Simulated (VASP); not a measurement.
# PbO (Pm-3m) in VASP: further runs

The runs below take PbO through single point, relaxation of cell and atoms, with PBE.

All numbers are computed with VASP 6.6.1; they aren't measurements. Logs are shortened: lines on timing, memory, paths and dates and some standing lists are left out, and cuts for length are marked.

### 1 The cell of the first run

The structure is cubic, space group Pm-3m (No. 221). Conventional cell: a = 3.215 Å, b = 3.215 Å, c = 3.215 Å, α = 90.00°, β = 90.00°, γ = 90.00°. Pb (site symmetry m-3m) has 8 O at 2.78 Å and 6 Pb at 3.22 Å within 3.7 Å. Within 3.7 Å of O (site symmetry m-3m) lie 8 Pb at 2.78 Å and 6 O at 3.22 Å.

The cell was generated, and may not be a known phase.

### 2 Single point, PBE

Contents of INCAR:

```
PREC = Accurate
ENCUT = 600
EDIFF = 1E-6
ISMEAR = 0
SIGMA = 0.02
LREAL = False
LASPH = True
NELM = 120
ALGO = Normal
ISIF = 2
LWAVE = False
LCHARG = True
GGA = PE
LELF = True
LVHAR = True
NBANDS = 17
GGA_COMPAT = False
```

Contents of KPOINTS:

```
regular mesh
0
Gamma
  12 12 12
```

Contents of POSCAR:

```
PbO
1.0
    3.2150766729      0.0000000000      0.0000000000
    0.0000000000      3.2150766729      0.0000000000
    0.0000000000      0.0000000000      3.2150766729
Pb O
1 1
Direct
    0.5000000000      0.5000000000      0.5000000000
    0.0000000000      0.0000000000      0.0000000000
```

Potentials or basis: VASP PAW PBE potentials, release 64 (Pb_d, O).

Launch:

```sh
> cat potpaw_PBE.64/Pb_d/POTCAR potpaw_PBE.64/O/POTCAR > POTCAR
> mpirun -np 1 vasp_std > vasp.out
```

OUTCAR:

```text
PREC = Accurate
   ENCUT = 600
   EDIFF = 1E-6
   ISMEAR = 0
   LREAL = False
   LASPH = True
   NELM = 120
   ISIF = 2
   GGA = PE

 ion  position               nearest neighbor table
   1  0.500  0.500  0.500-   2 2.78   2 2.78   2 2.78   2 2.78   2 2.78   2 2.78   2 2.78   2 2.78

   2  0.000  0.000  0.000-   1 2.78   1 2.78   1 2.78   1 2.78   1 2.78   1 2.78   1 2.78   1 2.78

  LATTYP: Found a simple cubic cell.
 ALAT       =     3.2150766729

  Lattice vectors:

 A1 = (   3.2150766729,   0.0000000000,   0.0000000000)
 A2 = (   0.0000000000,   3.2150766729,   0.0000000000)
 A3 = (   0.0000000000,   0.0000000000,   3.2150766729)

Analysis of symmetry for initial positions (statically):
=====================================================================
 Subroutine PRICEL returns:
 Original cell was already a primitive cell.

 Routine SETGRP: Setting up the symmetry group for a
 simple cubic supercell.

 Subroutine GETGRP returns: Found 48 space group operations
 (whereof 48 operations were pure point group operations)
 out of a pool of 48 trial point group operations.

The static configuration has the point symmetry O_h .

Analysis of symmetry for dynamics (positions and initial velocities):
=====================================================================
 Subroutine PRICEL returns:
 Original cell was already a primitive cell.

 Routine SETGRP: Setting up the symmetry group for a
 simple cubic supercell.

 Subroutine GETGRP returns: Found 48 space group operations
 (whereof 48 operations were pure point group operations)
 out of a pool of 48 trial point group operations.

The dynamic configuration has the point symmetry O_h .

 Subroutine INISYM returns: Found 48 space group operations
 (whereof 48 operations are pure point group operations),
 and found     1 'primitive' translations

----------------------------------------------------------------------------------------

                                     Primitive cell

  volume of cell :      33.2333

  direct lattice vectors                    reciprocal lattice vectors
     3.215076673  0.000000000  0.000000000     0.311034573  0.000000000  0.000000000
     0.000000000  3.215076673  0.000000000     0.000000000  0.311034573  0.000000000
     0.000000000  0.000000000  3.215076673     0.000000000  0.000000000  0.311034573

  length of vectors
     3.215076673  3.215076673  3.215076673     0.311034573  0.311034573  0.311034573

  position of ions in fractional coordinates (direct lattice)
     0.500000000  0.500000000  0.500000000
     0.000000000  0.000000000  0.000000000

  ion indices of the primitive-cell ions
   primitive index   ion index
                 1           1
                 2           2

----------------------------------------------------------------------------------------

 KPOINTS: regular mesh

Automatic generation of k-mesh.
 Grid dimensions read from file:
 generate k-points for:   12   12   12

 Generating k-lattice:

  Cartesian coordinates                     Fractional coordinates (reciprocal lattice)
     0.025919548  0.000000000  0.000000000     0.083333333  0.000000000  0.000000000
     0.000000000  0.025919548  0.000000000     0.000000000  0.083333333  0.000000000
     0.000000000  0.000000000  0.025919548     0.000000000  0.000000000  0.083333333

  Length of vectors
     0.025919548  0.025919548  0.025919548

  Shift w.r.t. Gamma in fractional coordinates (k-lattice)
     0.000000000  0.000000000  0.000000000

 Subroutine IBZKPT returns following result:
 ===========================================

 Found     84 irreducible k-points:

 Following reciprocal coordinates:
            Coordinates               Weight
  0.000000  0.000000  0.000000      1.000000
  0.083333  0.000000  0.000000      6.000000
  0.166667  0.000000  0.000000      6.000000
  0.250000  0.000000  0.000000      6.000000
  0.333333  0.000000  0.000000      6.000000
  0.416667  0.000000  0.000000      6.000000
[... 16 lines left out ...]
  0.333333  0.333333  0.000000     12.000000
  0.416667  0.333333  0.000000     24.000000
 [... further k-points ...]
   k-points           NKPTS =     84   k-points in BZ     NKDIM =     84   number of bands    NBANDS=     17
   number of dos      NEDOS =    301   number of ions     NIONS =      2
   total plane-waves  NPLWV =  21952
   dimension x,y,z NGX =    28 NGY =   28 NGZ =   28
   dimension x,y,z NGXF=    56 NGYF=   56 NGZF=   56
   ions per type =               1   1
   NGX,Y,Z   is equivalent  to a cutoff of  14.48, 14.48, 14.48 a.u.
   NGXF,Y,Z  is equivalent  to a cutoff of  28.96, 28.96, 28.96 a.u.
 SYSTEM =  unknown system
   PREC   = accura    normal or accurate (medium, high low for compatibility)
   ISTART =      0    job   : 0-new  1-cont  2-samecut
   ICHARG =      2    charge: 1-file 2-atom 10-const
   ISPIN  =      1    spin polarized calculation?
   LNONCOLLINEAR =      F non collinear calculations
   LSORBIT =      F    spin-orbit coupling
   LASPH  =      T    aspherical Exc in radial PAW
   ENCUT  =  600.0 eV  44.10 Ry    6.64 a.u.   6.42  6.42  6.42*2*pi/ulx,y,z
   NELM   =    120;   NELMIN=  2; NELMDL= -5     # of ELM steps
   EDIFF  = 0.1E-05   stopping-criterion for ELM
   LREAL  =      F    real-space projection
   EDIFFG = 0.1E-04   stopping-criterion for IOM
   NSW    =      0    number of steps for IOM
   IBRION =     -1    ionic relax: 0-MD 1-quasi-New 2-CG
   NFREE  =      0    steps in history (QN), initial steepest desc. (CG)
   ISIF   =      2    stress and relaxation
   ISYM   =      2    0-nonsym 1-usesym 2-fastsym
   POTIM  = 0.5000    time-step for ionic-motion
   TEBEG  =    0.0;   TEEND  =   0.0 temperature during run
   PSTRESS=    0.0 pullay stress
   NELECT =      20.0000    total number of electrons
   NUPDOWN=      -1.0000    fix difference up-down
   EMIN   =  10.00;   EMAX   =-10.00  energy-range for DOS
   EFERMI =   0.00;   METHOD = LEGACY
   ISMEAR =     0;   SIGMA  =   0.02  broadening in eV -4-tet -1-fermi 0-gaus
   EFERMI_NEDOS =   21; number of points for ismear=-14 and -15
   IALGO  =     38    algorithm
   IMIX   =      4    mixing-type and parameters
     AMIX     =   0.40;   BMIX     =  1.00
     AMIX_MAG =   1.60;   BMIX_MAG =  1.00
  volume/ion in A,a.u.               =      16.62       112.13
  Fermi-wavevector in a.u.,A,eV,Ry     =   1.382166  2.611915 25.992331  1.910382
  Thomas-Fermi vector in A             =   2.506882
   LORBIT       =      0    0 simple, 1 ext, 2 COOP (PROOUT), +10 PAW based schemes
   GGA     = PE    functional components
   LHFCALC =     F    Hartree Fock is set to
   AEXX    =    0.0000 exact exchange contribution
   IVDW    =     0    specifies the selected vdW correction
   LEPSILON=     F    determine dielectric tensor
   LRPA    =     F    only Hartree local field effects (RPA)
 non-spin polarized calculation
 Gauss-broadening in eV      SIGMA  =   0.02
  energy-cutoff  :      600.00
  volume of cell :       33.23
 maximum number of plane-waves:      1141
 NGX is ok and might be reduce to    28

 number of electron      19.9999999 magnetization

 Free energy of the ion-electron system (eV)
  ---------------------------------------------------
  ext. energy  EPLUGINS =         0.00000000
  ---------------------------------------------------
  free energy    TOTEN  =        -9.75418203 eV

  energy without entropy =       -9.75418203  energy(sigma->0) =       -9.75418203

 E-fermi :   7.0267     XC(G=0): -11.1408

 val. band max:        6.9403792221   @ k =   0.5000   0.0833   0.0000
 cond. band min:       7.1093918478   @ k =   0.5000   0.0000   0.0000
 fundamental gap:      0.1690126258
 Fermi energy:         7.0267097417

 k-point     1 :       0.0000    0.0000    0.0000
  band No.  band energies     occupation
      1     -10.2216      2.00000
      2     -10.0080      2.00000
      3     -10.0080      2.00000
      4      -9.3668      2.00000
      5      -9.3668      2.00000
      6      -9.3668      2.00000
[... 9 lines left out ...]
     16      23.6357      0.00000
     17      25.4896      0.00000

 k-point     2 :       0.0833    0.0000    0.0000
  band No.  band energies     occupation
      1     -10.1812      2.00000
      2     -10.0058      2.00000
      3      -9.9783      2.00000
      4      -9.3786      2.00000
      5      -9.3786      2.00000
      6      -9.3658      2.00000
[... 9 lines left out ...]
     16      24.0703      0.00000
     17      24.8004      0.00000

 k-point     3 :       0.1667    0.0000    0.0000
  band No.  band energies     occupation
      1     -10.0706      2.00000
      2     -10.0000      2.00000
      3      -9.8946      2.00000
      4      -9.4106      2.00000
      5      -9.4106      2.00000
      6      -9.3631      2.00000
[... 9 lines left out ...]
     16      23.5121      0.00000
     17      24.9631      0.00000

 k-point     4 :       0.2500    0.0000    0.0000
  band No.  band energies     occupation
      1      -9.9919      2.00000
      2      -9.9183      2.00000
      3      -9.7745      2.00000
      4      -9.4540      2.00000
      5      -9.4540      2.00000
      6      -9.3595      2.00000
[... 9 lines left out ...]
     16      22.2260      0.00000
     17      24.7943      0.00000
[... 343 lines left out ...]
      1     -10.1618      2.00000
      2      -9.8456      2.00000
      3      -9.5229      2.00000
      4      -9.4391      2.00000
      5      -9.4301      2.00000
      6      -8.7847      2.00000
[... 9 lines left out ...]
     16      22.0034      0.00000
     17      23.9507      0.00000

 k-point    23 :       0.3333    0.3333    0.0000
  band No.  band energies     occupation
      1     -10.2087      2.00000
      2      -9.8289      2.00000
      3      -9.4795      2.00000
      4      -9.4718      2.00000
      5      -9.4477      2.00000
      6      -8.7635      2.00000
[... 9 lines left out ...]
     16      23.1250      0.00000
     17      23.3914      0.00000

 k-point    24 :       0.4167    0.3333    0.0000
  band No.  band energies     occupation
      1     -10.2718      2.00000
      2      -9.8111      2.00000
      3      -9.5045      2.00000
      4      -9.4703      2.00000
      5      -9.3697      2.00000
      6      -8.6308      2.00000
[... 9 lines left out ...]
     16      22.7966      0.00000
     17      23.3694      0.00000

 [... further k-points ...]
[... 5 lines left out ...]
  --------------------------------------------------------------------------------------
  -------------------------------------------------------------------------------------
  Total       -0.0315496     -0.0315496     -0.0315496      0.0000000      0.0000000      0.0000000
  in kB       -1.5210040     -1.5210040     -1.5210040      0.0000000      0.0000000      0.0000000
  external PRESSURE =      -1.5210040 kB  Pullay stress =       0.0000000 kB

 VOLUME and BASIS-vectors are now :
 -----------------------------------------------------------------------------
  energy-cutoff  :      600.00
  volume of cell :       33.23
      direct lattice vectors                 reciprocal lattice vectors
     3.215076673  0.000000000  0.000000000     0.311034573  0.000000000  0.000000000
     0.000000000  3.215076673  0.000000000     0.000000000  0.311034573  0.000000000
     0.000000000  0.000000000  3.215076673     0.000000000  0.000000000  0.311034573

 POSITION                                       TOTAL-FORCE (eV/Angst)
 -----------------------------------------------------------------------------------
      1.60754      1.60754      1.60754         0.000000      0.000000      0.000000
      0.00000      0.00000      0.00000         0.000000      0.000000      0.000000
 -----------------------------------------------------------------------------------
    total drift:                                0.000000      0.000000      0.000000

  FREE ENERGIE OF THE ION-ELECTRON SYSTEM (eV)
  ---------------------------------------------------
  free  energy   TOTEN  =        -9.7541820309 eV

  energy  without entropy=       -9.7541820309  energy(sigma->0) =       -9.75418203
```

Wall time 34 s (1 thread of Intel Xeon 8481C, shared host); peak memory 0.2 GiB.

What came out:

* Free energy: -9.7542 eV
* Pressure: -0.2 GPa
* Band gap on the k mesh: 0.17 eV (least direct gap 0.20 eV)

Caveat: spin-orbit coupling is left out, which moves the levels of the heavy elements.

### 3 Relaxation of cell and atoms, PBE

Contents of INCAR:

```
  ALGO = Normal
  EDIFF = 1E-7
  EDIFFG = -0.01
  ENCUT = 600
  GGA = PE
  GGA_COMPAT = F
  IBRION = 2
  ISIF = 3
  ISMEAR = 0
  LASPH = T
  LCHARG = F
  LREAL = F
  LWAVE = F
  NELM = 120
  NELMIN = 4
  NSW = 100
  PREC = Accurate
  SIGMA = 0.02
```

Contents of KPOINTS:

```
k-points
0
Gamma
  12 12 12
```

Contents of POSCAR:

```
PbO
1.0
    3.2142433274      0.0000000000      0.0000000000
    0.0000000000      3.2142433274      0.0000000000
    0.0000000000      0.0000000000      3.2142433274
Pb O
1 1
Direct
    0.5000000000      0.5000000000      0.5000000000
    0.0000000000      0.0000000000      0.0000000000
```

Potentials or basis: VASP PAW PBE potentials, release 64 (Pb_d, O).

Launch:

```sh
> cat potpaw_PBE.64/Pb_d/POTCAR potpaw_PBE.64/O/POTCAR > POTCAR
> mpirun -np 1 vasp_std > vasp.out
```

Run time: 23 s. Hardware: 1 thread of Intel Xeon 8481C, shared host; peak memory 0.19 GiB.

The run converged. Its results:

```yaml
Free_energy: -9.7542 eV
Pressure_after_relaxing: 0.0 GPa
Band_gap_on_the_k_mesh: 0.17 eV (least direct gap 0.20 eV)
```

Final structure:
```xyz
2
Lattice="3.2142 0.0000 0.0000 0.0000 3.2142 0.0000 0.0000 0.0000 3.2142" Properties=species:S:1:pos:R:3 pbc="T T T"
Pb    1.6071    1.6071    1.6071
O     0.0000    0.0000    0.0000
```

Levels at points of the mesh, in eV from the valence-band top:
| k point | band 6 | band 7 | band 8 | band 9 | band 10 | band 11 | band 12 | band 13 | band 14 |
| --- | --- | --- | --- | --- | --- | --- | --- | --- | --- |
| (0.00, 0.00, 0.00) | -16.31 | -8.48 | -1.80 | -1.80 | -1.80 | 8.28 | 8.28 | 8.28 | 9.53 |
| (0.50, 0.00, 0.00) | -16.29 | -9.10 | -1.03 | -1.03 | -0.54 | 0.17 | 7.56 | 7.56 | 10.92 |
| (0.50, 0.50, 0.00) | -15.34 | -6.10 | -4.50 | -4.50 | -1.02 | 3.77 | 3.77 | 9.57 | 10.32 |
| (0.50, 0.50, 0.50) | -15.94 | -3.65 | -2.25 | -2.25 | -2.25 | 0.65 | 0.65 | 0.65 | 12.96 |

Caveat: the relaxation stopped at its first step, so nothing moved; spin-orbit coupling is left out, which moves the levels of the heavy elements.

(Continued in part 2 of 2.)
